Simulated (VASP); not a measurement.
Here is a VASP 6.6.1 calculation.

The input INCAR:

```
ALGO = Normal ; EDIFF = 1E-6
ENCUT = 840 ; GGA = PS
GGA_COMPAT = False ; ISIF = 2
ISMEAR = 0 ; LASPH = True
LCHARG = False ; LREAL = False
LWAVE = False ; NBANDS = 24
NELM = 120 ; PREC = Accurate
SIGMA = 0.02
```

The input KPOINTS:

```
k-points
0
Gamma
  8 8 6
```

Contents of POSCAR:

```
Mg2C3
1.0
    2.3791432833     -2.3049844652      0.0088890575
    2.3791432833      2.3049844652      0.0088890575
   -1.1907420534      0.0000000000      4.7893176583
Mg C
2 3
Direct
    0.8089239934      0.8089239934      0.2004965181
    0.1910760066      0.1910760066      0.7995034819
    0.2992112732      0.2992112732      0.2622948177
    0.7007887268      0.7007887268      0.7377051823
    0.5000000000      0.5000000000      0.5000000000
```

Potentials or basis: VASP PAW PBE potentials, release 64 (Mg_sv, C).

The run is started by

```bash
$ cat potpaw_PBE.64/Mg_sv/POTCAR potpaw_PBE.64/C/POTCAR > POTCAR
$ mpirun -np 1 vasp_std > vasp.out
```

Q: Predict the pressure.

A: 3.0 GPa.

Q: What does it give for the largest force?

A: 0.029 eV/Å.

Forces on the atoms (eV/Å):
```
Mg   0.006  0.000  0.005
Mg  -0.006  0.000 -0.005
C   -0.019  0.000 -0.023
C    0.019  0.000  0.023
C    0.000  0.000  0.000
```

Caveat: the PAW data sets were made with another functional, which shifts forces and pressure a little.

Run time: the PBEsol single point behind this (5 atoms in its input) needed 3.2 min (wall time) on one MPI rank of Intel Xeon Platinum 8259CL (Skylake/Cascade Lake). The host was shared, so the time is rough.
